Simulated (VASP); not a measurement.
Fe: single point with LDA

Fe:

```xyz
1
Lattice="-1.3498 1.3498 1.3498 1.3498 -1.3498 1.3498 1.3498 1.3498 -1.3498" Properties=species:S:1:pos:R:3 pbc="T T T"
Fe    0.0000    0.0000    0.0000
```

| Quantity | Value |
| --- | --- |
| Program | VASP 6.6.1 |
| Task | single point |
| Functional | LDA |
| Potentials or basis | VASP PAW LDA potentials, release 64 (Fe) |
| Cutoff | 600 eV |
| k mesh | 16 × 16 × 16 |
| Occupations | methfessel-paxton, width 0.03 eV |
| Spin | no spin polarisation |
| Dipole correction | no |
| Further INCAR settings | ALGO = Normal; EDIFF = 1e-06; NBANDS = 10 |

| Item | Value |
| --- | --- |
| Pressure | -1.5 GPa |
| Band gap on the k mesh | zero (bands 4 and 5 overlap by 2.29 eV) |

Levels at points of the mesh, in eV from the Fermi level:
| k point | band 1 | band 2 | band 3 | band 4 | band 5 | band 6 | band 7 | band 8 | band 9 |
| --- | --- | --- | --- | --- | --- | --- | --- | --- | --- |
| (0.00, 0.00, 0.00) | -9.23 | -1.97 | -1.97 | -1.97 | -0.08 | -0.08 | 26.35 | 26.35 | 26.35 |
| (0.50, 0.00, 0.00) | -5.33 | -3.41 | -0.08 | 0.20 | 0.57 | 1.51 | 9.24 | 19.60 | 22.69 |
| (0.50, 0.50, 0.50) | -5.15 | -5.15 | 1.16 | 1.16 | 1.16 | 11.07 | 11.07 | 11.07 | 17.71 |

Wall time 12 s on 1 thread of Intel Xeon 8481C, with other jobs on the host, peak memory 0.13 GiB.

Caveat: the run has no spin polarisation. Spin polarisation is off, so any magnetic state and its effect on volume and gap are missing.
